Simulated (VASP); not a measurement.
# Cl in VASP: a series of runs

The runs below take Cl through single point, with r2SCAN+D3(BJ).

Program: VASP 6.6.1. These are calculated values, not measurements. Logs are shortened: lines on timing, memory, paths and dates and some standing lists are left out, and cuts for length are marked.

## (1) The cell of the first run

The cell holds a disordered packing, 24 atoms: a = 9.655 Å, b = 9.655 Å, c = 9.655 Å, α = 90.00°, β = 90.00°, γ = 90.00°.

## (2) Single point, r2SCAN+D3(BJ)

File POSCAR:

```
Cl
1.0
    9.6548940000      0.0000000000      0.0000000000
    0.0000000000      9.6548940000      0.0000000000
    0.0000000000      0.0000000000      9.6548940000
Cl
24
Direct
    0.2001989872      0.5469039847      0.6426585315
    0.1828192003      0.3455449640      0.6128808871
    0.3233593243      0.3160884003      1.1853056077
    0.3272951521      0.3149594392      0.9835530043
    0.3040012661      0.8242555537      0.8365601942
    0.1754964891      0.9901299797      0.8440900542
    0.9082544045      0.7404224220      0.9444640200
    0.8824954474      0.7850215652      0.7468440358
    0.5500733618      0.3773526669      0.5470489888
    0.5604411607      0.5805449547      0.5288716790
    0.8892588567      0.6574696729      0.3375593766
    0.9512067144      0.4596839696      0.3132504614
    0.2783355260      0.9819890306      0.3161401876
    0.2407690856      0.7910081664      0.3988132858
    0.9571829582      0.1302758995      0.3323392261
    0.9820718902      0.0728749585      0.5306531589
    0.6310789119      0.8869491472      0.5306531589
    0.6204003897      0.8793985724      0.3261558335
    0.9340651487      0.4138730058      0.9690836585
    0.9752670511      0.2144508267      0.9946768965
    0.6216639976      0.0518389948      0.7925203529
    0.5974897290      0.0853038884      1.0045786106
    0.5786081131      0.6349525950      1.0954444451
    0.5527766540      0.6225754524      0.8871770110
```

File INCAR.step1:

```
SYSTEM = Cl
PREC = Accurate
ENCUT = 440
ISMEAR = -1
SIGMA = 0.05
LREAL = .False.
LASPH = .True.
NELM = 120
NBANDS = 102
GGA = PE
ALGO = Normal
EDIFF = 1E-5
LWAVE = .True.
LCHARG = .False.
GGA_COMPAT = .False.
```

File INCAR.step2:

```
SYSTEM = Cl
PREC = Accurate
ENCUT = 440
EDIFF = 1E-6
ISMEAR = -1
SIGMA = 0.05
LREAL = .False.
LASPH = .True.
NELM = 120
ALGO = Normal
ISIF = 2
LWAVE = .False.
LCHARG = .False.
METAGGA = R2SCAN
LMIXTAU = .True.
IVDW = 12
VDW_S6 = 1.0
VDW_S8 = 0.78981345
VDW_A1 = 0.49484001
VDW_A2 = 5.73083694
NBANDS = 102
ISTART = 1
GGA_COMPAT = .False.
```

File KPOINTS:

```
regular mesh
0
Gamma
  1 1 1
  0 0 0
```

Potentials or basis: VASP PAW PBE potentials, release 64 (Cl).

On the command line:

```
$ cat potpaw_PBE.64/Cl/POTCAR > POTCAR
$ cp INCAR.step1 INCAR
$ mpirun -np 1 vasp_gam > vasp.out
$ cp INCAR.step2 INCAR
$ mpirun -np 1 vasp_gam > vasp.out
```

OUTCAR:

```text
SYSTEM = Cl
   PREC = Accurate
   ENCUT = 440
   EDIFF = 1E-6
   ISMEAR = -1
   LREAL = .False.
   LASPH = .True.
   NELM = 120
   ISIF = 2
   METAGGA = R2SCAN
   IVDW = 12
   ISTART = 1
 IVDW          = 12

 ion  position               nearest neighbor table
   1  0.200  0.547  0.643-   2 1.97
   2  0.183  0.346  0.613-   1 1.97
   3  0.323  0.316  0.185-   4 1.95
   4  0.327  0.315  0.984-   3 1.95
   5  0.304  0.824  0.837-   6 2.03
   6  0.175  0.990  0.844-   5 2.03
[... 16 lines left out ...]
  23  0.579  0.635  0.095-  24 2.03
  24  0.553  0.623  0.887-  23 2.03

  LATTYP: Found a simple cubic cell.
 ALAT       =     9.6548940000

  Lattice vectors:

 A1 = (   9.6548940000,   0.0000000000,   0.0000000000)
 A2 = (   0.0000000000,   9.6548940000,   0.0000000000)
 A3 = (   0.0000000000,   0.0000000000,   9.6548940000)

Analysis of symmetry for initial positions (statically):
=====================================================================
 Subroutine PRICEL returns:
 Original cell was already a primitive cell.

 Routine SETGRP: Setting up the symmetry group for a
 simple cubic supercell.

 Subroutine GETGRP returns: Found  1 space group operations
 (whereof  1 operations were pure point group operations)
 out of a pool of 48 trial point group operations.

The static configuration has the point symmetry C_1 .

Analysis of symmetry for dynamics (positions and initial velocities):
=====================================================================
 Subroutine PRICEL returns:
 Original cell was already a primitive cell.

 Routine SETGRP: Setting up the symmetry group for a
 simple cubic supercell.

 Subroutine GETGRP returns: Found  1 space group operations
 (whereof  1 operations were pure point group operations)
 out of a pool of 48 trial point group operations.

The dynamic configuration has the point symmetry C_1 .

 Subroutine INISYM returns: Found  1 space group operations
 (whereof  1 operations are pure point group operations),
 and found     1 'primitive' translations

----------------------------------------------------------------------------------------

                                     Primitive cell

  volume of cell :     900.0000

  direct lattice vectors                    reciprocal lattice vectors
[... 109 lines left out ...]
   EDIFFG = 0.1E-04   stopping-criterion for IOM
   NSW    =      0    number of steps for IOM
   IBRION =     -1    ionic relax: 0-MD 1-quasi-New 2-CG
   NFREE  =      0    steps in history (QN), initial steepest desc. (CG)
   ISIF   =      2    stress and relaxation
   ISYM   =      2    0-nonsym 1-usesym 2-fastsym
   POTIM  = 0.5000    time-step for ionic-motion
   TEBEG  =    0.0;   TEEND  =   0.0 temperature during run
   PSTRESS=    0.0 pullay stress
   NELECT =     168.0000    total number of electrons
   NUPDOWN=      -1.0000    fix difference up-down
   EMIN   =  10.00;   EMAX   =-10.00  energy-range for DOS
   EFERMI =   0.00;   METHOD = LEGACY
   ISMEAR =    -1;   SIGMA  =   0.05  broadening in eV -4-tet -1-fermi 0-gaus
   EFERMI_NEDOS =   21; number of points for ismear=-14 and -15
   IALGO  =     38    algorithm
   IMIX   =      4    mixing-type and parameters
     AMIX     =   0.40;   BMIX     =  1.00
     AMIX_MAG =   1.60;   BMIX_MAG =  1.00
  volume/ion in A,a.u.               =      37.50       253.06
  Fermi-wavevector in a.u.,A,eV,Ry     =   0.935615  1.768056 11.910201  0.875375
  Thomas-Fermi vector in A             =   2.062540
   LORBIT       =      0    0 simple, 1 ext, 2 COOP (PROOUT), +10 PAW based schemes
   METAGGA = R2SCAN    functional components
   LHFCALC =     F    Hartree Fock is set to
   AEXX    =    0.0000 exact exchange contribution
   IVDW    =    12    specifies the selected vdW correction
   LEPSILON=     F    determine dielectric tensor
   LRPA    =     F    only Hartree local field effects (RPA)
 non-spin polarized calculation
  energy-cutoff  :      440.00
  volume of cell :      900.00
 maximum number of plane-waves:      9427
 NGX is ok and might be reduce to    70

 number of electron     168.0000010 magnetization

 Free energy of the ion-electron system (eV)
  ---------------------------------------------------
  ext. energy  EPLUGINS =         0.00000000
  ---------------------------------------------------
  free energy    TOTEN  =      -146.23731038 eV

  energy without entropy =     -146.23731037  energy(sigma->0) =     -146.23731038

 E-fermi :  -1.2780     XC(G=0):  -6.7997

 val. band max:       -2.3213872122   @ k =   0.0000   0.0000   0.0000
 cond. band min:      -0.2713342759   @ k =   0.0000   0.0000   0.0000
 fundamental gap:      2.0500529363
 Fermi energy:        -1.2779762933

 k-point     1 :       0.0000    0.0000    0.0000
  band No.  band energies     occupation
      1     -20.2685      2.00000
      2     -19.9629      2.00000
      3     -19.9461      2.00000
      4     -19.8429      2.00000
      5     -19.7784      2.00000
      6     -19.7587      2.00000
[... 88 lines left out ...]
     95       1.2189      0.00000
     96       1.2338      0.00000
 [bands above 96 left out]

------------------------ aborting loop because EDIFF is reached ----------------------------------------

 Edisp (eV)   -1.35966

 E8    (eV) :    -0.3405

  FORCE on cell =-STRESS in cart. coord.  units (eV):
  Direction    XX          YY          ZZ          XY          YZ          ZX
  --------------------------------------------------------------------------------------
  -------------------------------------------------------------------------------------
  Total      -0.83114    -3.57822    -7.28831     0.45855     0.13431     0.19303
  in kB      -1.47959    -6.36994   -12.97463     0.81631     0.23911     0.34364
  external pressure =       -6.94 kB  Pullay stress =        0.00 kB

 VOLUME and BASIS-vectors are now :
 -----------------------------------------------------------------------------
  energy-cutoff  :      440.00
  volume of cell :      900.00
      direct lattice vectors                 reciprocal lattice vectors
     9.654894000  0.000000000  0.000000000     0.103574415  0.000000000  0.000000000
     0.000000000  9.654894000  0.000000000     0.000000000  0.103574415  0.000000000
     0.000000000  0.000000000  9.654894000     0.000000000  0.000000000  0.103574415

 POSITION                                       TOTAL-FORCE (eV/Angst)
 -----------------------------------------------------------------------------------
      1.93290      5.28030      6.20480         0.044380      0.289942      0.062020
      1.76510      3.33620      5.91730        -0.118720     -0.297361     -0.017951
      3.12200      3.05180      1.78911        -0.016660     -0.073505      0.738902
      3.16000      3.04090      9.49610        -0.045556      0.149721     -0.731600
      2.93510      7.95810      8.07690        -0.356087      0.439552      0.065613
      1.69440      9.55960      8.14960         0.391264     -0.334736     -0.060292
[... 16 lines left out ...]
      5.58640      6.13040      0.92151        -0.177917     -0.051114     -0.726529
      5.33700      6.01090      8.56560         0.139238      0.003955      0.601661
 -----------------------------------------------------------------------------------
    total drift:                                0.005586     -0.006839     -0.000127

  FREE ENERGIE OF THE ION-ELECTRON SYSTEM (eV)
  ---------------------------------------------------
  free  energy   TOTEN  =      -147.5969655902 eV

  energy  without entropy=     -147.5969655824  energy(sigma->0) =     -147.59696559
```

OUTCAR.step1:

```text
SYSTEM = Cl
   PREC = Accurate
   ENCUT = 440
   ISMEAR = -1
   LREAL = .False.
   LASPH = .True.
   NELM = 120
[... 365 lines left out ...]
      1.69440      9.55960      8.14960         0.240159     -0.140139     -0.048524
[... 16 lines left out ...]
      5.58640      6.13040      0.92151        -0.155391     -0.053172     -0.481058
      5.33700      6.01090      8.56560         0.071398     -0.006400      0.398154
 -----------------------------------------------------------------------------------
    total drift:                               -0.000071     -0.001558     -0.001054

  FREE ENERGIE OF THE ION-ELECTRON SYSTEM (eV)
  ---------------------------------------------------
  free  energy   TOTEN  =       -43.5004795193 eV

  energy  without entropy=      -43.5004793688  energy(sigma->0) =      -43.50047944
```

Wall time 12 min (1 thread of Intel Xeon 8481C, shared host); peak memory 0.76 GiB.

Results:

- Free energy: -147.5970 eV
- Pressure: -0.7 GPa
- Largest force: 1.477 eV/Å
- Dispersion energy per atom: -0.057 eV

Forces on the atoms (eV/Å):
```
Cl   0.044  0.290  0.062
Cl  -0.119 -0.297 -0.018
Cl  -0.017 -0.074  0.739
Cl  -0.046  0.150 -0.732
Cl  -0.356  0.440  0.066
Cl   0.391 -0.335 -0.060
Cl   0.034 -0.030  0.266
Cl   0.012 -0.079 -0.260
Cl   0.001 -0.400 -0.009
Cl   0.073  0.246  0.121
Cl   0.167 -0.374 -0.218
Cl  -0.140  0.408  0.388
Cl  -0.136 -0.744  0.272
Cl   0.231  0.783 -0.275
Cl  -0.071 -0.068  0.217
Cl  -0.030  0.060 -0.269
Cl  -0.069  0.038  0.212
Cl   0.102  0.115 -0.296
Cl  -0.010  0.167 -0.267
Cl  -0.071 -0.230  0.095
Cl  -0.211  0.386  1.410
Cl   0.257 -0.404 -1.321
Cl  -0.178 -0.051 -0.727
Cl   0.139  0.004  0.602
```

Stress tensor (GPa, compression positive):
```
-0.15  0.08  0.03
 0.08 -0.64  0.02
 0.03  0.02 -1.30
```

Caveat: the k points lie up to 0.65 Å⁻¹ apart; the PAW data sets were made with another functional, which shifts forces and pressure a little.

## (3) Single point, r2SCAN+D3(BJ)

File POSCAR:

```
Cl
1.0
    9.6548940000      0.0000000000      0.0000000000
    0.0000000000      9.6548940000      0.0000000000
    0.0000000000      0.0000000000      9.6548940000
Cl
24
Direct
    0.1784897897      0.5306531589      0.6528813263
    0.1418348042      0.3325360175      0.6323010900
    0.3592996464      0.3227689501      1.1681847569
    0.3317384945      0.3139547674      0.9626309724
    0.2898115712      0.8172332084      0.8149545712
    0.1985728688      1.0062565161      0.8383520316
    0.9238216391      0.7311110821      0.9418228724
    0.8842147827      0.7800189210      0.7416756725
    0.5417356213      0.3714903550      0.5515026887
    0.5683024588      0.5819017796      0.5580382343
    0.9032103304      0.6586711361      0.3187606203
    0.9510202805      0.4600671949      0.3535926961
    0.2618361217      0.9578561919      0.3101328715
    0.2700806451      0.7861505264      0.4194763816
    0.9547489594      0.1490642984      0.3229968138
    0.9683482802      0.0785819088      0.5148373457
    0.6130673211      0.8741473495      0.5433306673
    0.6209182618      0.9006416849      0.3359643306
    0.9464940785      0.4145980267      0.9862252242
    0.9690940159      0.2142851076      1.0049825508
    0.6202139557      0.0621757215      0.8122823513
    0.6230726096      0.0658733281      1.0203840664
    0.5680642377      0.6635805634      1.0942844116
    0.5442006924      0.6278163178      0.8905638943
```

File INCAR.step1:

```
PREC = Accurate ; ENCUT = 440
ISMEAR = -1 ; SIGMA = 0.05
LREAL = False ; LASPH = True
NELM = 120 ; NBANDS = 102
GGA = PE ; ALGO = Normal
EDIFF = 1E-5 ; LWAVE = True
LCHARG = False ; GGA_COMPAT = False
```

File INCAR.step2:

```
PREC = Accurate ; ENCUT = 440
EDIFF = 1E-6 ; ISMEAR = -1
SIGMA = 0.05 ; LREAL = False
LASPH = True ; NELM = 120
ALGO = Normal ; ISIF = 2
LWAVE = False ; LCHARG = False
METAGGA = R2SCAN ; LMIXTAU = True
IVDW = 12 ; VDW_S6 = 1.0
VDW_S8 = 0.78981345 ; VDW_A1 = 0.49484001
VDW_A2 = 5.73083694 ; NBANDS = 102
ISTART = 1 ; GGA_COMPAT = False
```

File KPOINTS:

```
regular mesh
0
Gamma
  1 1 1
```

Potentials or basis: VASP PAW PBE potentials, release 64 (Cl).

On the command line:

```
$ cat potpaw_PBE.64/Cl/POTCAR > POTCAR
$ cp INCAR.step1 INCAR
$ mpirun -np 1 vasp_gam > vasp.out
$ cp INCAR.step2 INCAR
$ mpirun -np 1 vasp_gam > vasp.out
```

Run time: 8.4 min. Hardware: 1 thread of Intel Xeon 8481C, shared host; peak memory 0.77 GiB.

It converged, with:

```yaml
Free_energy: -147.7377 eV
Pressure: -0.7 GPa
Largest_force: 0.821 eV/Å
Dispersion_energy_per_atom: -0.057 eV
```

Forces on the atoms (eV/Å):
```
Cl   0.180  0.715  0.142
Cl  -0.086 -0.631 -0.037
Cl  -0.091 -0.043 -0.367
Cl   0.078  0.070  0.400
Cl  -0.322  0.737  0.167
Cl   0.247 -0.684 -0.172
Cl  -0.138  0.235 -0.574
Cl   0.172 -0.233  0.649
Cl   0.055  0.648  0.052
Cl  -0.091 -0.810 -0.061
Cl   0.053 -0.021  0.008
Cl  -0.120  0.227 -0.083
Cl  -0.018  0.294 -0.221
Cl  -0.026 -0.328  0.154
Cl  -0.007 -0.002 -0.269
Cl  -0.043 -0.236  0.346
Cl   0.064  0.336 -0.460
Cl   0.049 -0.181  0.430
Cl  -0.090  0.733 -0.229
Cl   0.086 -0.740  0.116
Cl   0.010 -0.032  0.515
Cl  -0.076  0.027 -0.431
Cl  -0.130 -0.053 -0.365
Cl   0.244 -0.031  0.290
```

Stress tensor (GPa, compression positive):
```
-0.29  0.07 -0.01
 0.07 -0.23 -0.06
-0.01 -0.06 -1.47
```

Levels at points of the mesh, in eV from the Fermi level:
| k point | band 82 | band 83 | band 84 | band 85 | band 86 | band 87 |
| --- | --- | --- | --- | --- | --- | --- |
| (0.00, 0.00, 0.00) | -1.21 | -1.17 | -1.03 | 1.03 | 1.59 | 1.68 |

Caveat: the k points lie up to 0.65 Å⁻¹ apart; the PAW data sets were made with another functional, which shifts forces and pressure a little.

## (4) Single point, r2SCAN+D3(BJ)

File POSCAR:

```
Cl
1.0
    9.6548940000      0.0000000000      0.0000000000
    0.0000000000      9.6548940000      0.0000000000
    0.0000000000      0.0000000000      9.6548940000
Cl
24
Direct
    0.1852946288      0.5405652304      0.6548181679
    0.1576816897      0.3376215213      0.6234765498
    0.3336856935      0.3210703297      1.1728559630
    0.3250165149      0.3062384735      0.9746248897
    0.3014947652      0.8189421862      0.8166324768
    0.1869932492      0.9936307949      0.8452086579
    0.9222783803      0.7314425202      0.9364991475
    0.8856337522      0.7910495962      0.7357615734
    0.5446874922      0.3661044855      0.5583593150
    0.5656716687      0.5752108723      0.5423259955
    0.8918275022      0.6596033058      0.3302159506
    0.9613052199      0.4514394462      0.3412466258
    0.2678952250      0.9762302932      0.3168962808
    0.2648397797      0.7920231957      0.4109418498
    0.9557536313      0.1276036795      0.3260004719
    0.9894774609      0.0799180188      0.5255365828
    0.6333575490      0.8870320068      0.5404098688
    0.6166924256      0.8930289654      0.3385951208
    0.9502331149      0.4115425814      0.9779599859
    0.9737755795      0.2059887970      0.9913003706
    0.6250508809      0.0604460287      0.8036235302
    0.6118865728      0.0709381170      1.0169246809
    0.5561531799      0.6374487384      1.1003745872
    0.5417770511      0.6364233517      0.8966333551
```

File INCAR.step1:

```
SYSTEM = Cl
PREC = Accurate ; ENCUT = 440
ISMEAR = -1 ; SIGMA = 0.05
LREAL = .FALSE. ; LASPH = .TRUE.
NELM = 120 ; NBANDS = 102
GGA = PE ; ALGO = Normal
EDIFF = 1E-5 ; LWAVE = .TRUE.
LCHARG = .FALSE. ; GGA_COMPAT = .FALSE.
```

File INCAR.step2:

```
SYSTEM = Cl
PREC = Accurate ; ENCUT = 440
EDIFF = 1E-6 ; ISMEAR = -1
SIGMA = 0.05 ; LREAL = .FALSE.
LASPH = .TRUE. ; NELM = 120
ALGO = Normal ; ISIF = 2
LWAVE = .FALSE. ; LCHARG = .FALSE.
METAGGA = R2SCAN ; LMIXTAU = .TRUE.
IVDW = 12 ; VDW_S6 = 1.0
VDW_S8 = 0.78981345 ; VDW_A1 = 0.49484001
VDW_A2 = 5.73083694 ; NBANDS = 102
ISTART = 1 ; GGA_COMPAT = .FALSE.
```

File KPOINTS:

```
Automatic mesh
0
G
  1 1 1
  0 0 0
```

On the command line:

```
$ cat potpaw_PBE.64/Cl/POTCAR > POTCAR
$ cp INCAR.step1 INCAR
$ mpirun -np 1 vasp_gam > vasp.out
$ cp INCAR.step2 INCAR
$ mpirun -np 1 vasp_gam > vasp.out
```

Wall time 6.4 min (1 thread of Intel Xeon 8481C, shared host); peak memory 0.77 GiB.

Results (log left out):

* Free energy: -147.4740 eV
* Pressure: -0.9 GPa
* Largest force: 1.754 eV/Å
* Dispersion energy per atom: -0.057 eV

Forces on the atoms (eV/Å):
```
Cl   0.066 -0.134  0.028
Cl   0.006  0.214  0.058
Cl   0.021  0.018  1.411
Cl   0.002  0.024 -1.389
Cl  -0.435  0.631  0.220
Cl   0.300 -0.433 -0.225
Cl  -0.202  0.354 -0.904
Cl   0.216 -0.458  1.031
Cl   0.054  0.694 -0.072
Cl  -0.042 -0.723  0.159
Cl   0.592 -1.539 -0.017
Cl  -0.653  1.628 -0.014
Cl   0.103 -0.207  0.018
Cl  -0.018  0.163 -0.063
Cl  -0.002  0.052  0.300
Cl  -0.134 -0.092 -0.259
Cl  -0.029  0.041  0.613
Cl   0.092  0.011 -0.750
Cl   0.006 -0.192 -0.203
Cl  -0.093  0.129  0.088
Cl  -0.116  0.104  1.240
Cl   0.067 -0.110 -1.128
Cl  -0.029  0.057  0.213
Cl   0.224 -0.232 -0.356
```

Stress tensor (GPa, compression positive):
```
-0.23  0.23  0.02
 0.23 -1.63  0.18
 0.02  0.18 -0.91
```

Levels at points of the mesh, in eV from the Fermi level:
| k point | band 80 | band 81 | band 82 | band 83 | band 84 | band 85 | band 86 | band 87 | band 88 | band 89 |
| --- | --- | --- | --- | --- | --- | --- | --- | --- | --- | --- |
| (0.00, 0.00, 0.00) | -1.32 | -1.26 | -1.24 | -1.21 | -1.03 | 1.03 | 1.22 | 1.34 | 1.61 | 1.67 |

Caveat: the k points lie up to 0.65 Å⁻¹ apart; the PAW data sets were made with another functional, which shifts forces and pressure a little.

## (5) Overview

| cell | pressure (GPa) | largest force (eV/Å) |
| --- | --- | --- |
| as given, atomic positions A | -0.7 | 1.48 |
| as given, atomic positions B | -0.7 | 0.82 |
| as given, atomic positions C | -0.9 | 1.75 |

Alike in all rows: task single point; level r2SCAN+D3(BJ); potentials or basis VASP PAW PBE potentials, release 64 (Cl); no spin polarisation; k mesh 1 × 1 × 1; cutoff (eV) 440; smearing fermi-dirac 0.05 eV.

Caveats: all runs use coarse meshes; the PAW data sets were made with another functional, which shifts forces and pressure a little.

Total energies depend on the potentials used, so only differences within one code and one set of settings carry meaning.
